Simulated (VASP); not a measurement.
# KBr (Fm-3m) in VASP: further runs, part 2 of 2

VASP 6.6.1. The steps go on from the part before.

### Step 3. Relaxation of cell and atoms, PBEsol, target pressure 4 GPa, at which the enthalpy is minimised

INCAR

```
PREC = Accurate
ENCUT = 600
EDIFF = 1E-7
ISMEAR = 0
SIGMA = 0.01
LREAL = False
LASPH = True
NELM = 100
ALGO = Normal
ISIF = 3
LWAVE = False
LCHARG = False
GGA = PS
IBRION = 2
NSW = 100
EDIFFG = -0.002
PSTRESS = 40.0
```

KPOINTS

```
Automatic mesh
0
Gamma
  6 6 6
```

POSCAR

```
KBr
1.0
    0.0000000000      3.2745238013      3.2745238013
    3.2745238013      0.0000000000      3.2745238013
    3.2745238013      3.2745238013      0.0000000000
K Br
1 1
Direct
    0.0000000000      0.0000000000      0.0000000000
    0.5000000000      0.5000000000      0.5000000000
```

Potentials or basis: VASP PAW PBE potentials, release 64 (K_sv, Br).

Command:

```
$ cat potpaw_PBE.64/K_sv/POTCAR potpaw_PBE.64/Br/POTCAR > POTCAR
$ mpirun -np 1 vasp_std > vasp.out
```

OUTCAR:

```text
PREC = Accurate
   ENCUT = 600
   EDIFF = 1E-7
   ISMEAR = 0
   LREAL = False
   LASPH = True
   NELM = 100
   ISIF = 3
   GGA = PS
   IBRION = 2
   NSW = 100
   EDIFFG = -0.002
   PSTRESS = 40.0

 ion  position               nearest neighbor table
   1  0.000  0.000  0.000-   2 3.27   2 3.27   2 3.27   2 3.27   2 3.27   2 3.27
   2  0.500  0.500  0.500-   1 3.27   1 3.27   1 3.27   1 3.27   1 3.27   1 3.27

  LATTYP: Found a face centered cubic cell.
 ALAT       =     6.5490476026

  Lattice vectors:

 A1 = (   0.0000000000,   3.2745238013,   3.2745238013)
 A2 = (   3.2745238013,   0.0000000000,   3.2745238013)
 A3 = (   3.2745238013,   3.2745238013,   0.0000000000)

Analysis of symmetry for initial positions (statically):
=====================================================================
 Subroutine PRICEL returns:
 Original cell was already a primitive cell.

 Routine SETGRP: Setting up the symmetry group for a
 face centered cubic supercell.

 Subroutine GETGRP returns: Found 48 space group operations
 (whereof 48 operations were pure point group operations)
 out of a pool of 48 trial point group operations.

The static configuration has the point symmetry O_h .

Analysis of symmetry for dynamics (positions and initial velocities):
=====================================================================
 Subroutine PRICEL returns:
 Original cell was already a primitive cell.

 Routine SETGRP: Setting up the symmetry group for a
 face centered cubic supercell.

 Subroutine GETGRP returns: Found 48 space group operations
 (whereof 48 operations were pure point group operations)
 out of a pool of 48 trial point group operations.

The dynamic configuration has the point symmetry O_h .

 Subroutine INISYM returns: Found 48 space group operations
 (whereof 48 operations are pure point group operations),
 and found     1 'primitive' translations

----------------------------------------------------------------------------------------

                                     Primitive cell

  volume of cell :      70.2222

  direct lattice vectors                    reciprocal lattice vectors
     0.000000000  3.274523801  3.274523801    -0.152693958  0.152693958  0.152693958
     3.274523801  0.000000000  3.274523801     0.152693958 -0.152693958  0.152693958
     3.274523801  3.274523801  0.000000000     0.152693958  0.152693958 -0.152693958

  length of vectors
     4.630875970  4.630875970  4.630875970     0.264473693  0.264473693  0.264473693

  position of ions in fractional coordinates (direct lattice)
     0.000000000  0.000000000  0.000000000
     0.500000000  0.500000000  0.500000000

  ion indices of the primitive-cell ions
   primitive index   ion index
                 1           1
                 2           2

----------------------------------------------------------------------------------------

 KPOINTS: Automatic mesh

Automatic generation of k-mesh.
 Grid dimensions read from file:
 generate k-points for:    6    6    6

 Generating k-lattice:

  Cartesian coordinates                     Fractional coordinates (reciprocal lattice)
    -0.025448993  0.025448993  0.025448993     0.166666667  0.000000000  0.000000000
     0.025448993 -0.025448993  0.025448993     0.000000000  0.166666667  0.000000000
     0.025448993  0.025448993 -0.025448993     0.000000000  0.000000000  0.166666667

  Length of vectors
     0.044078949  0.044078949  0.044078949

  Shift w.r.t. Gamma in fractional coordinates (k-lattice)
     0.000000000  0.000000000  0.000000000

 Subroutine IBZKPT returns following result:
 ===========================================

 Found     16 irreducible k-points:

 Following reciprocal coordinates:
            Coordinates               Weight
  0.000000  0.000000  0.000000      1.000000
  0.166667  0.000000  0.000000      8.000000
  0.333333  0.000000  0.000000      8.000000
  0.500000  0.000000  0.000000      4.000000
  0.166667  0.166667  0.000000      6.000000
  0.333333  0.166667  0.000000     24.000000
[... 8 lines left out ...]
 -0.333333  0.333333  0.166667     24.000000
 -0.333333  0.500000  0.166667     12.000000
   k-points           NKPTS =     16   k-points in BZ     NKDIM =     16   number of bands    NBANDS=     12
   number of dos      NEDOS =    301   number of ions     NIONS =      2
   total plane-waves  NPLWV =  64000
   dimension x,y,z NGX =    40 NGY =   40 NGZ =   40
   dimension x,y,z NGXF=    80 NGYF=   80 NGZF=   80
   ions per type =               1   1
   NGX,Y,Z   is equivalent  to a cutoff of  14.36, 14.36, 14.36 a.u.
   NGXF,Y,Z  is equivalent  to a cutoff of  28.72, 28.72, 28.72 a.u.
 SYSTEM =  unknown system
   PREC   = accura    normal or accurate (medium, high low for compatibility)
   ISTART =      0    job   : 0-new  1-cont  2-samecut
   ICHARG =      2    charge: 1-file 2-atom 10-const
   ISPIN  =      1    spin polarized calculation?
   LNONCOLLINEAR =      F non collinear calculations
   LSORBIT =      F    spin-orbit coupling
   LASPH  =      T    aspherical Exc in radial PAW
   ENCUT  =  600.0 eV  44.10 Ry    6.64 a.u.   9.25  9.25  9.25*2*pi/ulx,y,z
   NELM   =    100;   NELMIN=  2; NELMDL= -5     # of ELM steps
   EDIFF  = 0.1E-06   stopping-criterion for ELM
   LREAL  =      F    real-space projection
   EDIFFG = -.2E-02   stopping-criterion for IOM
   NSW    =    100    number of steps for IOM
   IBRION =      2    ionic relax: 0-MD 1-quasi-New 2-CG
   NFREE  =      1    steps in history (QN), initial steepest desc. (CG)
   ISIF   =      3    stress and relaxation
   ISYM   =      2    0-nonsym 1-usesym 2-fastsym
   POTIM  = 0.5000    time-step for ionic-motion
   TEBEG  =    0.0;   TEEND  =   0.0 temperature during run
   PSTRESS=   40.0 pullay stress
   NELECT =      16.0000    total number of electrons
   NUPDOWN=      -1.0000    fix difference up-down
   EMIN   =  10.00;   EMAX   =-10.00  energy-range for DOS
   EFERMI =   0.00;   METHOD = LEGACY
   ISMEAR =     0;   SIGMA  =   0.01  broadening in eV -4-tet -1-fermi 0-gaus
   EFERMI_NEDOS =   21; number of points for ismear=-14 and -15
   IALGO  =     38    algorithm
   IMIX   =      4    mixing-type and parameters
     AMIX     =   0.40;   BMIX     =  1.00
     AMIX_MAG =   1.60;   BMIX_MAG =  1.00
  volume/ion in A,a.u.               =      35.11       236.94
  Fermi-wavevector in a.u.,A,eV,Ry     =   0.999900  1.889537 13.603112  0.999801
  Thomas-Fermi vector in A             =   2.132221
   LORBIT       =      0    0 simple, 1 ext, 2 COOP (PROOUT), +10 PAW based schemes
   GGA     = PS    functional components
   LHFCALC =     F    Hartree Fock is set to
   AEXX    =    0.0000 exact exchange contribution
   IVDW    =     0    specifies the selected vdW correction
   LEPSILON=     F    determine dielectric tensor
   LRPA    =     F    only Hartree local field effects (RPA)
 conjugate gradient relaxation of ions
 non-spin polarized calculation
 Gauss-broadening in eV      SIGMA  =   0.01
  energy-cutoff  :      600.00
  volume of cell :       70.22
 maximum number of plane-waves:      2397
 NGX is ok and might be reduce to    40

--------------------------------------- Ionic step        1  -------------------------------------------

 number of electron      16.0000001 magnetization

 Free energy of the ion-electron system (eV)
  ---------------------------------------------------
  ext. energy  EPLUGINS =         0.00000000
  ---------------------------------------------------
  free energy    TOTEN  =        -6.45990538 eV

  energy without entropy =       -6.45990538  energy(sigma->0) =       -6.45990538

------------------------ aborting loop because EDIFF is reached ----------------------------------------

  FORCE on cell =-STRESS in cart. coord.  units (eV):
  Direction    XX          YY          ZZ          XY          YZ          ZX
  --------------------------------------------------------------------------------------
  -------------------------------------------------------------------------------------
  Total        0.0305754      0.0305754      0.0305754      0.0000000     -0.0000000      0.0000000
  in kB        0.6976023      0.6976023      0.6976023      0.0000000     -0.0000000      0.0000000
  external PRESSURE =     -39.3023977 kB  Pullay stress =      40.0000000 kB
[... 137 lines left out ...]
  enthalpy is  TOTEN    =        -4.8581505956 eV   P V=        1.4845081900

--------------------------------------- Ionic step        5  -------------------------------------------

 number of electron      16.0000000 magnetization

 Free energy of the ion-electron system (eV)
  ---------------------------------------------------
  ext. energy  EPLUGINS =         0.00000000
  ---------------------------------------------------
  free energy    TOTEN  =        -6.34374039 eV

  energy without entropy =       -6.34374039  energy(sigma->0) =       -6.34374039

 E-fermi :  -0.8233     XC(G=0):  -8.3643

 val. band max:       -0.9658339850   @ k =   0.0000   0.0000   0.0000
 cond. band min:       3.8383960393   @ k =   0.0000   0.0000   0.0000
 fundamental gap:      4.8042300244
 Fermi energy:        -0.8233092219

 k-point     1 :       0.0000    0.0000    0.0000
  band No.  band energies     occupation
      1     -28.2379      2.00000
      2     -13.5566      2.00000
      3     -11.7996      2.00000
      4     -11.7996      2.00000
      5     -11.7996      2.00000
      6      -0.9658      2.00000
      7      -0.9658      2.00000
      8      -0.9658      2.00000
      9       3.8384      0.00000
     10       6.4979      0.00000
     11       6.4979      0.00000
     12       6.4979      0.00000
[... 252 lines left out ...]
  FREE ENERGIE OF THE ION-ELECTRON SYSTEM (eV)
  ---------------------------------------------------
  free  energy   TOTEN  =        -6.3437403881 eV

  energy  without entropy=       -6.3437403881  energy(sigma->0) =       -6.34374039

  enthalpy is  TOTEN    =        -4.8581537962 eV   P V=        1.4855865919

 reached required accuracy - stopping structural energy minimisation
```

CONTCAR:

```text
KBr
   1.00000000000000
     0.0000000000000000    3.0986523622331528    3.0986523622331528
     3.0986523622331528   -0.0000000000000000    3.0986523622331528
     3.0986523622331528    3.0986523622331528    0.0000000000000000
  K               Br
     1     1
Direct
     0.0000000000000000    0.0000000000000000    0.0000000000000000
     0.5000000000000000    0.5000000000000000    0.5000000000000000

  0.00000000E+00  0.00000000E+00  0.00000000E+00
  0.00000000E+00  0.00000000E+00  0.00000000E+00
```

It took 99 s on 1 thread of Intel Xeon Platinum 8488C (Sapphire Rapids), shared host; peak memory 0.24 GiB.

Results:

- Free energy: -6.3437 eV
- Relaxed volume: 29.75 Å³/atom
- Relaxed cell: a = 4.382 Å, b = 4.382 Å, c = 4.382 Å, α = 60.00°, β = 60.00°, γ = 60.00°
- Space group after relaxing (to 0.1 Å): Fm-3m (No. 225)
- Energy change on relaxing (the run minimises the enthalpy): +58.1 meV/atom
- Ionic steps: 5
- Pressure after relaxing: 4.0 GPa
- Band gap on the k mesh: 4.80 eV

The path:
```
step  energy change (eV)  largest force (eV/Å)  pressure (GPa)  volume (Å³)
   1              0.0000                0.0000            0.07        70.22
   2              0.0670                0.0000            2.82        61.83
   3              0.1123                0.0000            3.91        59.66
   4              0.1172                0.0000            4.03        59.46
   5              0.1162                0.0000            4.00        59.50
```

Final structure:
```cif
data_structure
_symmetry_space_group_name_H-M 'P 1'
_symmetry_Int_Tables_number 1
_cell_length_a 4.3822
_cell_length_b 4.3822
_cell_length_c 4.3822
_cell_angle_alpha 60.000
_cell_angle_beta 60.000
_cell_angle_gamma 60.000
_cell_volume 59.50
loop_
_atom_site_label
_atom_site_type_symbol
_atom_site_fract_x
_atom_site_fract_y
_atom_site_fract_z
_atom_site_occupancy
K1 K 0.00000 0.00000 0.00000 1
Br1 Br 0.50000 0.50000 0.50000 1
```

Levels at points of the mesh, in eV from the valence-band top:
```
           k point  band 4  band 5  band 6  band 7  band 8  band 9  band 10  band 11  band 12
(0.00, 0.00, 0.00)  -10.83  -10.83    0.00    0.00    0.00    4.80     7.46     7.46     7.46
(0.50, 0.00, 0.00)  -10.84  -10.45   -1.65   -0.54   -0.54    6.79     8.76    10.17    10.17
(0.50, 0.50, 0.00)  -10.91  -10.91   -1.03   -0.36   -0.36    5.41     7.79     9.58    10.31
```

Caveat: the cell is relaxed towards a set pressure, so the run minimises the enthalpy, not the energy; the volume moved by over 15 % at a fixed basis, so the end points are rough; the PAW data sets were made with another functional, which shifts forces and pressure a little.

### Step 4. Relaxation of cell and atoms, PBEsol, target pressure 7 GPa, at which the enthalpy is minimised

INCAR

```
SYSTEM = KBr
PREC = Accurate
ENCUT = 600
EDIFF = 1E-6
ISMEAR = 0
SIGMA = 0.01
LREAL = .FALSE.
LASPH = .TRUE.
NELM = 80
ALGO = Normal
ISIF = 3
LWAVE = .FALSE.
LCHARG = .FALSE.
GGA = PS
IBRION = 2
NSW = 100
EDIFFG = -0.002
PSTRESS = 70.0
```

KPOINTS

```
regular mesh
0
G
  6 6 6
  0 0 0
```

POSCAR is that of step 3.

Command:

```
$ cat potpaw_PBE.64/K_sv/POTCAR potpaw_PBE.64/Br/POTCAR > POTCAR
$ mpirun -np 1 vasp_std > vasp.out
```

Run time: 92 s. Hardware: 1 thread of Intel Xeon Platinum 8488C (Sapphire Rapids), shared host; peak memory 0.24 GiB.

The run converged. Its results:

```yaml
Free_energy: -6.1966 eV
Relaxed_volume: 27.57 Å³/atom
Relaxed_cell: a = 4.272 Å, b = 4.272 Å, c = 4.272 Å, α = 60.00°, β = 60.00°, γ = 60.00°
Space_group_after_relaxing_to_0.1_Å: Fm-3m (No. 225)
Energy_change_on_relaxing_the_run_minimises_the_enthalpy: +131.6 meV/atom
Ionic_steps: 6
Pressure_after_relaxing: 7.0 GPa
Band_gap_on_the_k_mesh: 5.06 eV
```

The path:
```tsv
step	energy change (eV)	largest force (eV/Å)	pressure (GPa)	volume (Å³)
1	0.0000	0.0000	0.07	70.22
2	0.2318	0.0000	6.40	55.90
3	0.2613	0.0000	6.96	55.19
4	0.2735	0.0000	7.20	54.91
5	0.2611	0.0000	6.96	55.19
6	0.2633	0.0000	7.01	55.14
```

Final structure:
```
CELL_PARAMETERS angstrom
0.00000 3.02101 3.02101
3.02101 0.00000 3.02101
3.02101 3.02101 0.00000
ATOMIC_POSITIONS crystal
K 0.00000 0.00000 0.00000
Br 0.50000 0.50000 0.50000
```

Levels at points of the mesh, in eV from the valence-band top:
```tsv
k point	band 4	band 5	band 6	band 7	band 8	band 9	band 10	band 11	band 12
(0.00, 0.00, 0.00)	-10.75	-10.75	0.00	0.00	0.00	5.06	7.39	7.39	7.39
(0.50, 0.00, 0.00)	-10.76	-10.27	-1.86	-0.65	-0.65	6.93	8.98	10.32	10.32
(0.50, 0.50, 0.00)	-10.85	-10.85	-1.10	-0.38	-0.38	5.22	8.09	9.65	10.59
```

Caveat: the cell is relaxed towards a set pressure, so the run minimises the enthalpy, not the energy; the volume moved by over 15 % at a fixed basis, so the end points are rough; the PAW data sets were made with another functional, which shifts forces and pressure a little. A k mesh can miss the band edges.

### Step 5. Overview

```tsv
cell	gap on the mesh (eV)	pressure (GPa)
relaxed to 2 GPa	4.60	2.0
relaxed to 4 GPa	4.80	4.0
relaxed to 7 GPa	5.06	7.0
```

Alike in all rows: task relaxation of cell and atoms; level PBEsol; potentials or basis VASP PAW PBE potentials, release 64 (K_sv, Br); no spin polarisation; k mesh 6 × 6 × 6; cutoff (eV) 600; smearing gaussian 0.01 eV.

Caveats: the cell is relaxed towards a set pressure, so the run minimises the enthalpy, not the energy; the PAW data sets were made with another functional, which shifts forces and pressure a little; the volume moved by over 15 % at a fixed basis, so the end points are rough (at least some runs).

Absolute energies hang on the potentials; compare differences alone.
